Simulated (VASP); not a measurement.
Here is a VASP 6.6.1 calculation.

Contents of INCAR:

```
SYSTEM = VBrO
PREC = Accurate
ENCUT = 520
EDIFF = 1E-6
ISMEAR = 0
SIGMA = 0.05
LREAL = .FALSE.
LASPH = .TRUE.
NELM = 150
ALGO = Normal
ISIF = 2
LWAVE = .FALSE.
LCHARG = .FALSE.
ISPIN = 2
MAGMOM = 2 -2 0 0 0 0
LORBIT = 11
LMAXMIX = 4
LDAU = .TRUE.
LDAUTYPE = 1
LDAUL = 2 -1 -1
LDAUU = 4 0 0
LDAUJ = 0.5 0 0
LDAUPRINT = 1
GGA = PS
NBANDS = 39
```

The input KPOINTS:

```
Automatic mesh
0
G
  6 5 3
  0 0 0
```

The input POSCAR:

```
VBrO
1.0
    3.3800001300      0.0000000000      0.0000000000
    0.0000000000      3.7750001500      0.0000000000
    0.0000000000      0.0000000000      8.4250003300
V Br O
2 2 2
Direct
    0.5000000000      0.5000000000      0.1040000000
    0.0000000000      0.0000000000      0.8960000000
    0.0000000000      0.5000000000      0.3280000000
    0.5000000000      0.0000000000      0.6720000000
    0.0000000000      0.5000000000      0.9630000000
    0.5000000000      0.0000000000      0.0370000000
```

Potentials or basis: VASP PAW PBE potentials, release 64 (V_sv, Br, O).

The run is started by

```bash
$ cat potpaw_PBE.64/V_sv/POTCAR potpaw_PBE.64/Br/POTCAR potpaw_PBE.64/O/POTCAR > POTCAR
$ mpirun -np 1 vasp_std > vasp.out
```

(1) Predict the net moment.

(2) Estimate the largest force.

Answers

(1) 0.00 μB per cell.

(2) 0.633 eV/Å.

Caveat: the PAW data sets were made with another functional, which shifts forces and pressure a little.

Cost: the PBEsol+U single point behind this (6 atoms in its input) needed 2.1 min of wall time on one MPI rank of Intel Xeon 8481C. The host was shared, so the time is rough.
